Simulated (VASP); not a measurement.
# MoF2 (R3m) in VASP: single point with PBE

Aim: the single point of MoF2 with PBE.

All numbers are computed with VASP 6.6.1; they aren't measurements. Logs are shortened: lines on timing, memory, paths and dates and some standing lists are left out, and cuts for length are marked.

## Step 1: The cell of the first run

It takes space group R3m (No. 160, trigonal). Conventional cell: a = 2.715 Å, b = 2.715 Å, c = 15.770 Å, α = 90.00°, β = 90.00°, γ = 120.00°. Mo (site symmetry 3m) has 6 F at 2.03 Å and 6 Mo at 2.72 Å within 2.8 Å. F (site symmetry 3m) has 3 Mo at 2.03 Å and 7 F at 2.58 to 2.72 Å within 2.8 Å. F (site symmetry 3m) has 3 Mo at 2.03 Å and 7 F at 2.58 to 2.72 Å within 2.8 Å.

## Step 2: Single point, PBE, collinear spin

INCAR

```
SYSTEM = MoF2
ALGO = Normal ; EDIFF = 1E-6
ENCUT = 600 ; GGA = PE
GGA_COMPAT = .FALSE. ; ISIF = 2
ISMEAR = 0 ; ISPIN = 2
LASPH = .TRUE. ; LCHARG = .TRUE.
LELF = .TRUE. ; LMAXMIX = 4
LORBIT = 11 ; LREAL = .FALSE.
LVHAR = .TRUE. ; LWAVE = .FALSE.
MAGMOM = 1 0 0 ; NBANDS = 25
NELM = 200 ; PREC = Accurate
SIGMA = 0.1
```

KPOINTS

```
k-points
0
G
  6 6 6
  0 0 0
```

POSCAR

```
MoF2
1.0
    1.3577034818      0.7838704707      5.2568223745
   -1.3577034818      0.7838704707      5.2568223745
    0.0000000000     -1.5677409413      5.2568223745
Mo F
1 2
Direct
    0.0000000000      0.0000000000      0.0000000000
    0.7484000000      0.7484000000      0.7484000000
    0.5849000000      0.5849000000      0.5849000000
```

Potentials or basis: VASP PAW PBE potentials, release 64 (Mo_sv, F).

Started as:

```bash
cat potpaw_PBE.64/Mo_sv/POTCAR potpaw_PBE.64/F/POTCAR > POTCAR
mpirun -np 1 vasp_std > vasp.out
```

OUTCAR:

```text
SYSTEM = MoF2
   EDIFF = 1E-6
   ENCUT = 600
   GGA = PE
   ISIF = 2
   ISMEAR = 0
   ISPIN = 2
   LASPH = .TRUE.
   LORBIT = 11
   LREAL = .FALSE.
   NELM = 200
   PREC = Accurate

 ion  position               nearest neighbor table
   1  0.000  0.000  0.000-   2 2.03   2 2.03   2 2.03   3 2.03   3 2.03   3 2.03
   2  0.748  0.748  0.748-   1 2.03   1 2.03   1 2.03
   3  0.585  0.585  0.585-   1 2.03   1 2.03   1 2.03

  LATTYP: Found a trigonal (rhomboedric) cell.
 ALAT       =     5.4856169331
 COS(alpha) =     0.8774851014

  Lattice vectors:

 A1 = (   1.3577034818,   0.7838704707,   5.2568223745)
 A2 = (  -1.3577034818,   0.7838704707,   5.2568223745)
 A3 = (   0.0000000000,  -1.5677409413,   5.2568223745)

Analysis of symmetry for initial positions (statically):
=====================================================================
 Subroutine PRICEL returns:
 Original cell was already a primitive cell.

 Routine SETGRP: Setting up the symmetry group for a
 trigonal (rhombohedral) supercell.

 Subroutine GETGRP returns: Found  6 space group operations
 (whereof  6 operations were pure point group operations)
 out of a pool of 12 trial point group operations.

The static configuration has the point symmetry C_3v.

Analysis of symmetry for dynamics (positions and initial velocities):
=====================================================================
 Subroutine PRICEL returns:
 Original cell was already a primitive cell.

 Routine SETGRP: Setting up the symmetry group for a
 trigonal (rhombohedral) supercell.

 Subroutine GETGRP returns: Found  6 space group operations
 (whereof  6 operations were pure point group operations)
 out of a pool of 12 trial point group operations.

The dynamic configuration has the point symmetry C_3v.

Analysis of structural, dynamic, and magnetic symmetry:
=====================================================================
 Subroutine PRICEL returns:
 Original cell was already a primitive cell.

 Routine SETGRP: Setting up the symmetry group for a
 trigonal (rhombohedral) supercell.

 Subroutine GETGRP returns: Found  6 space group operations
 (whereof  6 operations were pure point group operations)
 out of a pool of 12 trial point group operations.

The overall configuration has the point symmetry C_3v.

 Subroutine INISYM returns: Found  6 space group operations
 (whereof  6 operations are pure point group operations),
 and found     1 'primitive' translations

----------------------------------------------------------------------------------------

                                     Primitive cell

  volume of cell :      33.5679

  direct lattice vectors                    reciprocal lattice vectors
     1.357703482  0.783870471  5.256822374     0.368268924  0.212620162  0.063409663
    -1.357703482  0.783870471  5.256822374    -0.368268924  0.212620162  0.063409663
     0.000000000 -1.567740941  5.256822374     0.000000000 -0.425240325  0.063409663

  length of vectors
     5.485616933  5.485616933  5.485616933     0.429941995  0.429941995  0.429941995

  position of ions in fractional coordinates (direct lattice)
     0.000000000  0.000000000  0.000000000
     0.748400000  0.748400000  0.748400000
     0.584900000  0.584900000  0.584900000

  ion indices of the primitive-cell ions
   primitive index   ion index
                 1           1
                 2           2
                 3           3

----------------------------------------------------------------------------------------

 KPOINTS: k-points

Automatic generation of k-mesh.
 Grid dimensions read from file:
 generate k-points for:    6    6    6

 Generating k-lattice:

  Cartesian coordinates                     Fractional coordinates (reciprocal lattice)
     0.061378154  0.035436694  0.010568277     0.166666667 -0.000000000 -0.000000000
    -0.061378154  0.035436694  0.010568277    -0.000000000  0.166666667 -0.000000000
     0.000000000 -0.070873387  0.010568277    -0.000000000 -0.000000000  0.166666667

  Length of vectors
     0.071656999  0.071656999  0.071656999

  Shift w.r.t. Gamma in fractional coordinates (k-lattice)
     0.000000000  0.000000000  0.000000000

 Subroutine IBZKPT returns following result:
 ===========================================

 Found     32 irreducible k-points:

 Following reciprocal coordinates:
            Coordinates               Weight
  0.000000  0.000000  0.000000      1.000000
  0.166667 -0.000000 -0.000000      6.000000
  0.333333 -0.000000  0.000000      6.000000
  0.500000 -0.000000 -0.000000      3.000000
  0.166667  0.166667 -0.000000      6.000000
  0.333333  0.166667 -0.000000     12.000000
[... 16 lines left out ...]
  0.500000  0.500000  0.166667      6.000000
 -0.333333  0.500000  0.166667     12.000000
 [... further k-points ...]
   k-points           NKPTS =     32   k-points in BZ     NKDIM =     32   number of bands    NBANDS=     25
   number of dos      NEDOS =    301   number of ions     NIONS =      3
   total plane-waves  NPLWV = 110592
   dimension x,y,z NGX =    48 NGY =   48 NGZ =   48
   dimension x,y,z NGXF=    96 NGYF=   96 NGZF=   96
   ions per type =               1   2
   NGX,Y,Z   is equivalent  to a cutoff of  14.55, 14.55, 14.55 a.u.
   NGXF,Y,Z  is equivalent  to a cutoff of  29.09, 29.09, 29.09 a.u.
 SYSTEM =  MoF2
   PREC   = accura    normal or accurate (medium, high low for compatibility)
   ISTART =      0    job   : 0-new  1-cont  2-samecut
   ICHARG =      2    charge: 1-file 2-atom 10-const
   ISPIN  =      2    spin polarized calculation?
   LNONCOLLINEAR =      F non collinear calculations
   LSORBIT =      F    spin-orbit coupling
   LASPH  =      T    aspherical Exc in radial PAW
   ENCUT  =  600.0 eV  44.10 Ry    6.64 a.u.  10.96 10.96 10.96*2*pi/ulx,y,z
   NELM   =    200;   NELMIN=  2; NELMDL= -5     # of ELM steps
   EDIFF  = 0.1E-05   stopping-criterion for ELM
   LREAL  =      F    real-space projection
   EDIFFG = 0.1E-04   stopping-criterion for IOM
   NSW    =      0    number of steps for IOM
   IBRION =     -1    ionic relax: 0-MD 1-quasi-New 2-CG
   NFREE  =      0    steps in history (QN), initial steepest desc. (CG)
   ISIF   =      2    stress and relaxation
   ISYM   =      2    0-nonsym 1-usesym 2-fastsym
   POTIM  = 0.5000    time-step for ionic-motion
   TEBEG  =    0.0;   TEEND  =   0.0 temperature during run
   PSTRESS=    0.0 pullay stress
   NELECT =      28.0000    total number of electrons
   NUPDOWN=      -1.0000    fix difference up-down
   EMIN   =  10.00;   EMAX   =-10.00  energy-range for DOS
   EFERMI =   0.00;   METHOD = LEGACY
   ISMEAR =     0;   SIGMA  =   0.10  broadening in eV -4-tet -1-fermi 0-gaus
   EFERMI_NEDOS =   21; number of points for ismear=-14 and -15
   IALGO  =     38    algorithm
   IMIX   =      4    mixing-type and parameters
     AMIX     =   0.40;   BMIX     =  1.00
     AMIX_MAG =   1.60;   BMIX_MAG =  1.00
  volume/ion in A,a.u.               =      11.19        75.51
  Fermi-wavevector in a.u.,A,eV,Ry     =   1.541060  2.912181 32.312017  2.374866
  Thomas-Fermi vector in A             =   2.647059
   LORBIT       =     11    0 simple, 1 ext, 2 COOP (PROOUT), +10 PAW based schemes
   GGA     = PE    functional components
   LHFCALC =     F    Hartree Fock is set to
   AEXX    =    0.0000 exact exchange contribution
   IVDW    =     0    specifies the selected vdW correction
   LEPSILON=     F    determine dielectric tensor
   LRPA    =     F    only Hartree local field effects (RPA)
 spin polarized calculation
 Gauss-broadening in eV      SIGMA  =   0.10
  energy-cutoff  :      600.00
  volume of cell :       33.57
 maximum number of plane-waves:      1167
 NGX is ok and might be reduce to    48

 number of electron      27.9999996 magnetization       0.8888784

 Free energy of the ion-electron system (eV)
  ---------------------------------------------------
  ext. energy  EPLUGINS =         0.00000000
  ---------------------------------------------------
  free energy    TOTEN  =       -16.79316746 eV

  energy without entropy =      -16.78243501  energy(sigma->0) =      -16.78780124

 E-fermi :   9.2398     XC(G=0): -11.2645

 val. band max:        9.2359951305   @ k =   0.3333   0.1667   0.1667
 cond. band min:       9.2621571342   @ k =  -0.3333   0.1667   0.1667
 fundamental gap:      0.0261620037
 Fermi energy:         9.2397792747

 spin component 1

 k-point     1 :       0.0000    0.0000    0.0000
  band No.  band energies     occupation
      1     -54.0063      1.00000
      2     -28.9627      1.00000
      3     -27.2628      1.00000
      4     -27.2628      1.00000
      5     -19.3962      1.00000
      6     -18.1397      1.00000
[... 17 lines left out ...]
     24      29.1247      0.00000
     25      30.7576      0.00000
[... 621 lines left out ...]
      3     -28.3708      1.00000
      4     -27.8931      1.00000
      5     -18.7944      1.00000
      6     -18.2760      1.00000
[... 17 lines left out ...]
     24      25.7574      0.00000
     25      26.7511      0.00000

 [... further k-points ...]

 spin component 2

 k-point     1 :       0.0000    0.0000    0.0000
  band No.  band energies     occupation
      1     -53.4941      1.00000
      2     -28.2636      1.00000
      3     -26.7991      1.00000
      4     -26.7991      1.00000
      5     -19.2878      1.00000
      6     -17.9893      1.00000
[... 17 lines left out ...]
     24      29.4137      0.00000
     25      30.9449      0.00000
[... 621 lines left out ...]
      3     -27.6299      1.00000
      4     -27.4349      1.00000
      5     -18.6813      1.00000
      6     -18.1538      1.00000
[... 17 lines left out ...]
     24      26.0870      0.00000
     25      27.0501      0.00000

 [... further k-points ...]
[... 5 lines left out ...]
  --------------------------------------------------------------------------------------
  -------------------------------------------------------------------------------------
  Total       10.1115544     10.1115544     15.1730848      0.0000000      0.0000000      0.0000000
  in kB      482.6193360    482.6193360    724.2035997      0.0000000      0.0000000      0.0000000
  external PRESSURE =     563.1474239 kB  Pullay stress =       0.0000000 kB

 VOLUME and BASIS-vectors are now :
 -----------------------------------------------------------------------------
  energy-cutoff  :      600.00
  volume of cell :       33.57
      direct lattice vectors                 reciprocal lattice vectors
     1.357703482  0.783870471  5.256822374     0.368268924  0.212620162  0.063409663
    -1.357703482  0.783870471  5.256822374    -0.368268924  0.212620162  0.063409663
     0.000000000 -1.567740941  5.256822374     0.000000000 -0.425240325  0.063409663

 POSITION                                       TOTAL-FORCE (eV/Angst)
 -----------------------------------------------------------------------------------
      0.00000      0.00000      0.00000         0.000000     -0.000000     -0.005629
      0.00000      0.00000     11.80262         0.000000      0.000000      5.779010
      0.00000      0.00000      9.22415         0.000000     -0.000000     -5.773381
 -----------------------------------------------------------------------------------
    total drift:                                0.000000     -0.000000     -0.000011

  FREE ENERGIE OF THE ION-ELECTRON SYSTEM (eV)
  ---------------------------------------------------
  free  energy   TOTEN  =       -16.7931674580 eV

  energy  without entropy=      -16.7824350124  energy(sigma->0) =      -16.78780124

 total charge

# of ion       s       p       d       tot
------------------------------------------
    1        2.245   6.228   4.243  12.716
    2        1.744   4.400   0.000   6.144
    3        1.744   4.400   0.000   6.144
--------------------------------------------------
tot          5.733  15.028   4.243  25.003

 magnetization (x)

# of ion       s       p       d       tot
------------------------------------------
    1        0.000   0.008   0.703   0.711
    2        0.006   0.039   0.000   0.045
    3        0.006   0.039   0.000   0.045
--------------------------------------------------
tot          0.012   0.087   0.703   0.801
```

Run time: 7.5 min. Hardware: 1 thread of Intel Xeon 8481C, shared host; peak memory 0.41 GiB.

What came out:

```yaml
Free_energy: -16.7932 eV
Pressure: 56.3 GPa
Largest_force: 5.779 eV/Å
Net_moment: 0.89 μB per cell
Site_moments: Mo +0.71; F +0.04 μB
Valence_electrons_inside_the_program's_atomic_spheres: Mo 12.72; F 6.14
```

Forces in eV/Å, atoms in the order of the input:
```
Mo   0.000  0.000 -0.006
F    0.000  0.000  5.779
F    0.000  0.000 -5.773
```

Levels at points of the mesh, in eV from the Fermi level:
Spin up:
| k point | band 11 | band 12 | band 13 | band 14 | band 15 | band 16 | band 17 | band 18 | band 19 | band 20 |
| --- | --- | --- | --- | --- | --- | --- | --- | --- | --- | --- |
| (0.00, 0.00, 0.00) | -8.95 | -8.44 | -3.94 | -1.46 | -1.46 | 0.48 | 0.48 | 0.53 | 6.79 | 7.02 |
| (0.50, 0.00, 0.00) | -8.88 | -8.71 | -4.26 | 0.05 | 0.82 | 1.55 | 2.32 | 7.12 | 9.26 | 10.51 |
| (0.50, 0.50, 0.00) | -9.07 | -8.78 | -4.24 | -0.06 | 0.83 | 1.58 | 2.31 | 7.39 | 9.21 | 10.39 |
| (0.50, 0.50, 0.50) | -8.92 | -8.92 | -3.70 | -1.48 | -1.48 | 0.49 | 0.49 | 1.27 | 3.86 | 11.33 |
Spin down:
| k point | band 9 | band 10 | band 11 | band 12 | band 13 | band 14 | band 15 | band 16 | band 17 | band 18 |
| --- | --- | --- | --- | --- | --- | --- | --- | --- | --- | --- |
| (0.00, 0.00, 0.00) | -9.19 | -8.83 | -8.83 | -8.32 | -3.40 | -1.08 | -1.08 | 0.93 | 1.04 | 1.04 |
| (0.50, 0.00, 0.00) | -10.11 | -9.87 | -8.76 | -8.61 | -3.84 | 0.53 | 1.56 | 2.07 | 2.79 | 7.35 |
| (0.50, 0.50, 0.00) | -9.95 | -9.81 | -8.95 | -8.68 | -3.83 | 0.42 | 1.57 | 2.10 | 2.79 | 7.61 |
| (0.50, 0.50, 0.50) | -9.21 | -9.19 | -8.80 | -8.80 | -3.14 | -1.09 | -1.09 | 1.05 | 1.05 | 1.71 |

Caveat: the k points lie up to 0.45 Å⁻¹ apart; forces of over 1 eV/Å act on the atoms, so gaps and moduli don't describe the material at rest.
